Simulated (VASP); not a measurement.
# Hf3Si4O16 (a cell with a defect) in VASP: further runs

Hf3Si4O16 (a cell with a defect) is run at these levels: PBE, LDA; tasks: single point.

Everything below comes from runs of VASP 6.6.1. Logs are shortened: lines on timing, memory, paths and dates and some standing lists are left out, and cuts for length are marked.

## (1) The cell of the first run

The cell holds a defect, 23 atoms: a = 6.647 Å, b = 6.647 Å, c = 6.015 Å, α = 90.00°, β = 90.00°, γ = 90.00°.

## (2) Single point, PBE

The input, INCAR:

```
SYSTEM = Hf3Si4O16
PREC     = Accurate       ! precision mode
ENCUT    = 520            ! plane-wave cutoff, eV
EDIFF    = 1E-6           ! SCF threshold, eV
ISMEAR   = -1             ! smearing method
SIGMA    = 0.01           ! smearing width, eV
LREAL    = .FALSE.        ! projectors in reciprocal space
LASPH    = .TRUE.         ! aspherical terms in the spheres
NELM     = 120            ! most SCF steps
ALGO     = Normal         ! electronic algorithm
ISIF     = 2              ! what is computed and relaxed
LWAVE    = .FALSE.        ! write WAVECAR
LCHARG   = .FALSE.        ! write CHGCAR
GGA      = PE             ! functional
NELECT   = 146.0        
NBANDS   = 88             ! bands
GGA_COMPAT= .FALSE.
```

The input, KPOINTS:

```
Automatic mesh
0
Gamma
  1 1 1
  0.25 0.25 0.25
```

The input, POSCAR:

```
Hf3Si4O16
1.0
    6.6465279200      0.0000000000      0.0000000000
    0.0000000000      6.6465279200      0.0000000000
    0.0000000000      0.0000000000      6.0147349600
Hf Si O
3 4 16
Direct
   -0.0002085299      0.0006001630      0.0002153046
    0.0002265845      0.4996511020      0.2663139790
    0.5007405430      0.0001620395      0.7341149742
    0.0009489165      0.5000860660      0.7438257928
    0.5003088891     -0.0005497607      0.2566026617
    0.0006174652     -0.0002253808      0.5002137285
    0.5005460054      0.4998436838      0.0002129770
    0.0009358270      0.8190476389      0.3196450073
    0.5009987230      0.2918067935      0.8540025511
    0.1827104339      0.5001488055      0.5675654909
    0.6930856314      0.0002923331      0.0803239051
    0.3083459552      0.0004229276      0.0794163007
    0.8190875094      0.5000523642      0.5674677309
    0.0007122516      0.1808414881      0.3201532591
    0.5007464108      0.7083841453      0.8551693523
    0.2919987734      0.4996402693      0.1452492929
    0.8195503074     -0.0003389740      0.6802766917
   -0.0000163995      0.6920518586      0.9210116550
    0.5003538750      0.1813060916      0.4329673738
    0.0000943350      0.3073130851      0.9201058794
    0.5002459991      0.8176836185      0.4328578096
    0.1813431034     -0.0005444948      0.6807816183
    0.7085779307      0.4993956303      0.1464298936
```

Potentials or basis: VASP PAW PBE potentials, release 64 (Hf_pv, Si, O).

Command:

```bash
$ cat potpaw_PBE.64/Hf_pv/POTCAR potpaw_PBE.64/Si/POTCAR potpaw_PBE.64/O/POTCAR > POTCAR
$ mpirun -np 1 vasp_std > vasp.out
```

OUTCAR:

```text
SYSTEM = Hf3Si4O16
   PREC = Accurate
   ENCUT = 520
   EDIFF = 1E-6
   ISMEAR = -1
   LREAL = .FALSE.
   LASPH = .TRUE.
   NELM = 120
   ISIF = 2
   GGA = PE
   NELECT = 146.0

 ion  position               nearest neighbor table
   1  1.000  0.001  0.000-  11 2.09  20 2.09  18 2.11  12 2.11  14 2.27  17 2.27   8 2.27  22 2.27
                             6 3.01   6 3.01   2 3.68   3 3.68   2 3.69   3 3.69
   2  0.000  0.500  0.266-  23 2.07  16 2.07  14 2.14   8 2.15  13 2.17  10 2.18  18 2.44  20 2.44
                             4 2.87   4 3.14   1 3.68   1 3.69
   3  0.501  0.000  0.734-   9 2.07  15 2.07  17 2.14  22 2.15  19 2.17  21 2.18  12 2.44  11 2.44
                             5 2.87   5 3.14   1 3.68   1 3.69
   4  0.001  0.500  0.744-  10 1.61  13 1.61  18 1.66  20 1.66   2 2.87   2 3.14
   5  0.500  0.999  0.257-  21 1.61  19 1.61  12 1.66  11 1.66   3 2.87   3 3.14
   6  0.001  1.000  0.500-  14 1.62  17 1.62  22 1.62   8 1.62   1 3.01   1 3.01
   7  0.501  0.500  0.000-  15 1.64  16 1.64  23 1.64   9 1.64
   8  0.001  0.819  0.320-   6 1.62   2 2.15   1 2.27
   9  0.501  0.292  0.854-   7 1.64   3 2.07
  10  0.183  0.500  0.568-   4 1.61   2 2.18
  11  0.693  0.000  0.080-   5 1.66   1 2.09   3 2.44
  12  0.308  0.000  0.079-   5 1.66   1 2.11   3 2.44
  13  0.819  0.500  0.567-   4 1.61   2 2.17
  14  0.001  0.181  0.320-   6 1.62   2 2.14   1 2.27
  15  0.501  0.708  0.855-   7 1.64   3 2.07
  16  0.292  0.500  0.145-   7 1.64   2 2.07
  17  0.820  1.000  0.680-   6 1.62   3 2.14   1 2.27
  18  1.000  0.692  0.921-   4 1.66   1 2.11   2 2.44
  19  0.500  0.181  0.433-   5 1.61   3 2.17
  20  0.000  0.307  0.920-   4 1.66   1 2.09   2 2.44
  21  0.500  0.818  0.433-   5 1.61   3 2.18
  22  0.181  0.999  0.681-   6 1.62   3 2.15   1 2.27
  23  0.709  0.499  0.146-   7 1.64   2 2.07

  LATTYP: Found a simple tetragonal cell.
 ALAT       =     6.6465279200
 C/A-ratio  =     0.9049439094

  Lattice vectors:

 A1 = (   6.6465279200,   0.0000000000,   0.0000000000)
 A2 = (   0.0000000000,   6.6465279200,   0.0000000000)
 A3 = (   0.0000000000,   0.0000000000,   6.0147349600)

Analysis of symmetry for initial positions (statically):
=====================================================================
 Subroutine PRICEL returns:
 Original cell was already a primitive cell.

 Routine SETGRP: Setting up the symmetry group for a
 simple tetragonal supercell.

 Subroutine GETGRP returns: Found  1 space group operations
 (whereof  1 operations were pure point group operations)
 out of a pool of 16 trial point group operations.

The static configuration has the point symmetry C_1 .

Analysis of symmetry for dynamics (positions and initial velocities):
=====================================================================
 Subroutine PRICEL returns:
 Original cell was already a primitive cell.

 Routine SETGRP: Setting up the symmetry group for a
 simple tetragonal supercell.

 Subroutine GETGRP returns: Found  1 space group operations
 (whereof  1 operations were pure point group operations)
 out of a pool of 16 trial point group operations.

The dynamic configuration has the point symmetry C_1 .

 Subroutine INISYM returns: Found  1 space group operations
 (whereof  1 operations are pure point group operations),
 and found     1 'primitive' translations

----------------------------------------------------------------------------------------

                                     Primitive cell

  volume of cell :     265.7089

  direct lattice vectors                    reciprocal lattice vectors
     6.646527920  0.000000000  0.000000000     0.150454495  0.000000000  0.000000000
     0.000000000  6.646527920  0.000000000     0.000000000  0.150454495  0.000000000
     0.000000000  0.000000000  6.014734960     0.000000000  0.000000000  0.166258365

  length of vectors
     6.646527920  6.646527920  6.014734960     0.150454495  0.150454495  0.166258365

  position of ions in fractional coordinates (direct lattice)
     0.999791470  0.000600163  0.000215305
     0.000226584  0.499651102  0.266313979
     0.500740543  0.000162039  0.734114974
     0.000948917  0.500086066  0.743825793
     0.500308889  0.999450239  0.256602662
     0.000617465  0.999774619  0.500213729
[... 15 lines left out ...]
     0.181343103  0.999455505  0.680781618
     0.708577931  0.499395630  0.146429894

  ion indices of the primitive-cell ions
   primitive index   ion index
                 1           1
                 2           2
                 3           3
                 4           4
                 5           5
                 6           6
[... 15 lines left out ...]
                22          22
                23          23

----------------------------------------------------------------------------------------

 KPOINTS: Automatic mesh

Automatic generation of k-mesh.
 Grid dimensions read from file:
 generate k-points for:    1    1    1

 Generating k-lattice:

  Cartesian coordinates                     Fractional coordinates (reciprocal lattice)
     0.150454495  0.000000000  0.000000000     1.000000000  0.000000000  0.000000000
     0.000000000  0.150454495  0.000000000     0.000000000  1.000000000  0.000000000
     0.000000000  0.000000000  0.166258365     0.000000000  0.000000000  1.000000000

  Length of vectors
     0.150454495  0.150454495  0.166258365

  Shift w.r.t. Gamma in fractional coordinates (k-lattice)
     0.250000000  0.250000000  0.250000000

 Subroutine IBZKPT returns following result:
 ===========================================

 Found      4 irreducible k-points:

 Following reciprocal coordinates:
            Coordinates               Weight
  0.250000  0.250000  0.250000      2.000000
 -0.250000  0.250000  0.250000      2.000000
 -0.250000 -0.250000  0.250000      2.000000
  0.250000 -0.250000  0.250000      2.000000
   k-points           NKPTS =      4   k-points in BZ     NKDIM =      4   number of bands    NBANDS=     88
   number of dos      NEDOS =    301   number of ions     NIONS =     23
   total plane-waves  NPLWV = 120000
   dimension x,y,z NGX =    50 NGY =   50 NGZ =   48
   dimension x,y,z NGXF=   100 NGYF=  100 NGZF=   96
   ions per type =               3   4  16
   NGX,Y,Z   is equivalent  to a cutoff of  12.51, 12.51, 13.27 a.u.
   NGXF,Y,Z  is equivalent  to a cutoff of  25.01, 25.01, 26.53 a.u.
 SYSTEM =  Hf3Si4O16
   PREC   = accura    normal or accurate (medium, high low for compatibility)
   ISTART =      0    job   : 0-new  1-cont  2-samecut
   ICHARG =      2    charge: 1-file 2-atom 10-const
   ISPIN  =      1    spin polarized calculation?
   LNONCOLLINEAR =      F non collinear calculations
   LSORBIT =      F    spin-orbit coupling
   LASPH  =      T    aspherical Exc in radial PAW
   ENCUT  =  520.0 eV  38.22 Ry    6.18 a.u.  12.36 12.36 11.18*2*pi/ulx,y,z
   NELM   =    120;   NELMIN=  2; NELMDL= -5     # of ELM steps
   EDIFF  = 0.1E-05   stopping-criterion for ELM
   LREAL  =      F    real-space projection
   EDIFFG = 0.1E-04   stopping-criterion for IOM
   NSW    =      0    number of steps for IOM
   IBRION =     -1    ionic relax: 0-MD 1-quasi-New 2-CG
   NFREE  =      0    steps in history (QN), initial steepest desc. (CG)
   ISIF   =      2    stress and relaxation
   ISYM   =      2    0-nonsym 1-usesym 2-fastsym
   POTIM  = 0.5000    time-step for ionic-motion
   TEBEG  =    0.0;   TEEND  =   0.0 temperature during run
   PSTRESS=    0.0 pullay stress
   NELECT =     146.0000    total number of electrons
   NUPDOWN=      -1.0000    fix difference up-down
   EMIN   =  10.00;   EMAX   =-10.00  energy-range for DOS
   EFERMI =   0.00;   METHOD = LEGACY
   ISMEAR =    -1;   SIGMA  =   0.01  broadening in eV -4-tet -1-fermi 0-gaus
   EFERMI_NEDOS =   21; number of points for ismear=-14 and -15
   IALGO  =     38    algorithm
   IMIX   =      4    mixing-type and parameters
     AMIX     =   0.40;   BMIX     =  1.00
     AMIX_MAG =   1.60;   BMIX_MAG =  1.00
  volume/ion in A,a.u.               =      11.55        77.96
  Fermi-wavevector in a.u.,A,eV,Ry     =   1.340881  2.533899 24.462774  1.797963
  Thomas-Fermi vector in A             =   2.469159
   LORBIT       =      0    0 simple, 1 ext, 2 COOP (PROOUT), +10 PAW based schemes
   GGA     = PE    functional components
   LHFCALC =     F    Hartree Fock is set to
   AEXX    =    0.0000 exact exchange contribution
   IVDW    =     0    specifies the selected vdW correction
   LEPSILON=     F    determine dielectric tensor
   LRPA    =     F    only Hartree local field effects (RPA)
 non-spin polarized calculation
  energy-cutoff  :      520.00
  volume of cell :      265.71
 maximum number of plane-waves:      7149
 NGX is ok and might be reduce to    50
   NGX = 25   NGY = 25   NGZ = 23

 number of electron     145.9999945 magnetization

 Free energy of the ion-electron system (eV)
  ---------------------------------------------------
  ext. energy  EPLUGINS =         0.00000000
  ---------------------------------------------------
  free energy    TOTEN  =      -179.42926966 eV

  energy without entropy =     -179.42926966  energy(sigma->0) =     -179.42926966

 E-fermi :   3.2162     XC(G=0): -10.6668

 val. band max:        2.8891943249   @ k =   0.2500  -0.2500   0.2500
 cond. band min:       7.2088598285   @ k =  -0.2500  -0.2500   0.2500
 fundamental gap:      4.3196655036
 Fermi energy:         3.2162267370

 k-point     1 :       0.2500    0.2500    0.2500
  band No.  band energies     occupation
      1     -28.1008      2.00000
      2     -28.0181      2.00000
      3     -28.0179      2.00000
      4     -27.3721      2.00000
      5     -27.3677      2.00000
      6     -27.2024      2.00000
[... 77 lines left out ...]
     84       9.4354      0.00000
     85       9.8234      0.00000

 k-point     2 :      -0.2500    0.2500    0.2500
  band No.  band energies     occupation
      1     -28.1008      2.00000
      2     -28.0181      2.00000
      3     -28.0179      2.00000
      4     -27.3721      2.00000
      5     -27.3677      2.00000
      6     -27.2024      2.00000
[... 77 lines left out ...]
     84       9.4327      0.00000
     85       9.8167      0.00000

 k-point     3 :      -0.2500   -0.2500    0.2500
  band No.  band energies     occupation
      1     -28.1008      2.00000
      2     -28.0181      2.00000
      3     -28.0179      2.00000
      4     -27.3720      2.00000
      5     -27.3677      2.00000
      6     -27.2024      2.00000
[... 77 lines left out ...]
     84       9.4305      0.00000
     85       9.8098      0.00000

 k-point     4 :       0.2500   -0.2500    0.2500
  band No.  band energies     occupation
      1     -28.1008      2.00000
      2     -28.0181      2.00000
      3     -28.0179      2.00000
      4     -27.3721      2.00000
      5     -27.3677      2.00000
      6     -27.2024      2.00000
[... 77 lines left out ...]
     84       9.4327      0.00000
     85       9.8167      0.00000
 [bands above 85 left out]

------------------------ aborting loop because EDIFF is reached ----------------------------------------

  FORCE on cell =-STRESS in cart. coord.  units (eV):
  Direction    XX          YY          ZZ          XY          YZ          ZX
  --------------------------------------------------------------------------------------
  -------------------------------------------------------------------------------------
  Total       36.0842214     36.0837422     33.0433579      0.0053146     -0.0006744      0.0011333
  in kB      217.5813962    217.5785066    199.2455335      0.0320459     -0.0040667      0.0068338
  external PRESSURE =     211.4684788 kB  Pullay stress =       0.0000000 kB

 VOLUME and BASIS-vectors are now :
 -----------------------------------------------------------------------------
  energy-cutoff  :      520.00
  volume of cell :      265.71
      direct lattice vectors                 reciprocal lattice vectors
     6.646527920  0.000000000  0.000000000     0.150454495  0.000000000  0.000000000
     0.000000000  6.646527920  0.000000000     0.000000000  0.150454495  0.000000000
     0.000000000  0.000000000  6.014734960     0.000000000  0.000000000  0.166258365

 POSITION                                       TOTAL-FORCE (eV/Angst)
 -----------------------------------------------------------------------------------
      6.64514      0.00399      0.00130         0.091223     -0.091213     -0.000186
      0.00151      3.32094      1.60181         0.019856      0.051734      0.041664
      3.32819      0.00108      4.41551        -0.051419     -0.020129     -0.041853
      0.00631      3.32384      4.47392        -0.028409      0.018778      0.086912
      3.32532      6.64287      1.54340        -0.018183      0.027916     -0.086704
      0.00410      6.64503      3.00865         0.029936     -0.030884      0.000152
[... 15 lines left out ...]
      1.20530      6.64291      4.09472         0.114046      0.015432      0.115926
      4.70958      3.31925      0.88074         0.176184      0.000568      0.052058
 -----------------------------------------------------------------------------------
    total drift:                                0.001261     -0.000243     -0.000112

  FREE ENERGIE OF THE ION-ELECTRON SYSTEM (eV)
  ---------------------------------------------------
  free  energy   TOTEN  =      -179.4292696626 eV

  energy  without entropy=     -179.4292696626  energy(sigma->0) =     -179.42926966
```

Run time: 5.5 min. Hardware: 1 thread of Intel Xeon 8481C, shared host; peak memory 0.37 GiB.

Results:

| Quantity | Value |
| --- | --- |
| Free energy | -179.4293 eV |
| Largest force | 0.211 eV/Å |

Forces in eV/Å, atoms in the order of the input:
```
Hf   0.091 -0.091  0.000
Hf   0.020  0.052  0.042
Hf  -0.051 -0.020 -0.042
Si  -0.028  0.019  0.087
Si  -0.018  0.028 -0.087
Si   0.030 -0.031  0.000
Si   0.005 -0.005  0.000
O   -0.015 -0.114 -0.116
O    0.000 -0.176 -0.052
O    0.013 -0.006 -0.147
O    0.111 -0.010 -0.098
O   -0.145 -0.010 -0.079
O   -0.013 -0.002 -0.150
O   -0.005  0.130 -0.142
O    0.013  0.195 -0.078
O   -0.195 -0.013  0.079
O   -0.130  0.005  0.142
O    0.009  0.145  0.079
O    0.001  0.013  0.150
O    0.010 -0.112  0.098
O    0.006 -0.013  0.147
O    0.114  0.015  0.116
O    0.176  0.001  0.052
```

Caveat: the cell carries a net charge on a neutralising background, which shifts energy and pressure; the cell is charged against a uniform background, so pressure and absolute levels hang on convention; spin-orbit coupling is left out, which moves the levels of the heavy elements.

[end of part 1 of 2]
